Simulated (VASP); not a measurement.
Wanted: the native input for a VASP 6.6.1 run.

```yaml
Task: relaxation of cell and atoms
Functional: r2SCAN
Dispersion: rVV10
Potentials_or_basis: VASP PAW PBE potentials, release 64 (Pb_d, F)
Cutoff: 600 eV
k_mesh: 6 × 6 × 6
Occupations: fermi-dirac, width 0.02 eV
Spin: no spin polarisation
Dipole_correction: no
Further_INCAR_settings: ALGO = Normal; EDIFF = 1e-07; IBRION = 2; EDIFFG = -0.005; NSW = 80; ISIF = 3
```

PbF2:

```
CELL_PARAMETERS angstrom
0.00000 2.98113 2.98113
2.98113 0.00000 2.98113
2.98113 2.98113 0.00000
ATOMIC_POSITIONS crystal
Pb 0.00000 0.00000 0.00000
F 0.25000 0.25000 0.25000
F 0.75000 0.75000 0.75000
```

One way to write it, as run:

POSCAR

```
PbF2
1.0
    0.0000000000      2.9811326741      2.9811326741
    2.9811326741      0.0000000000      2.9811326741
    2.9811326741      2.9811326741      0.0000000000
Pb F
1 2
Direct
    0.0000000000      0.0000000000      0.0000000000
    0.2500000000      0.2500000000      0.2500000000
    0.7500000000      0.7500000000      0.7500000000
```

INCAR.step1

```
  ALGO = Normal
  EDIFF = 1E-4
  ENCUT = 600
  GGA = PE
  ISMEAR = -1
  LASPH = True
  LCHARG = False
  LREAL = False
  LWAVE = True
  NELM = 80
  PREC = Accurate
  SIGMA = 0.02
```

INCAR.step2

```
  ALGO = Normal
  BPARAM = 11.95
  CPARAM = 0.0093
  EDIFF = 1E-7
  EDIFFG = -0.005
  ENCUT = 600
  IBRION = 2
  ISIF = 3
  ISMEAR = -1
  ISTART = 1
  IVDW_NL = 2
  LASPH = True
  LCHARG = False
  LMIXTAU = True
  LREAL = False
  LUSE_VDW = True
  LWAVE = False
  METAGGA = R2SCAN
  NELM = 80
  NSW = 80
  PREC = Accurate
  SIGMA = 0.02
```

KPOINTS

```
k-points
0
Gamma
  6 6 6
```

Potentials or basis: VASP PAW PBE potentials, release 64 (Pb_d, F).

Command:

```bash
$ cat potpaw_PBE.64/Pb_d/POTCAR potpaw_PBE.64/F/POTCAR > POTCAR
$ cp INCAR.step1 INCAR
$ mpirun -np 1 vasp_std > vasp.out
$ cp INCAR.step2 INCAR
$ mpirun -np 1 vasp_std > vasp.out
```

It gave:

```
Relaxed volume                        : 17.04 Å³/atom
Relaxed cell                          : a = 4.166 Å, b = 4.166 Å, c = 4.166 Å, α = 60.00°, β = 60.00°, γ = 60.00°
Space group after relaxing (to 0.1 Å) : Fm-3m (No. 225)
Energy gained by relaxing             : 5.3 meV/atom
Ionic steps                           : 3
Pressure after relaxing               : 0.0 GPa
Band gap on the k mesh                : 4.91 eV (least direct gap 5.03 eV)
```

Caveat: the PAW data sets were made with another functional, which shifts forces and pressure a little; spin-orbit coupling is left out, which moves the levels of the heavy elements.

Run time: 6.2 min on 1 thread of AMD EPYC 7R13 Processor (Zen 3), on a shared host, peak memory 0.37 GiB.
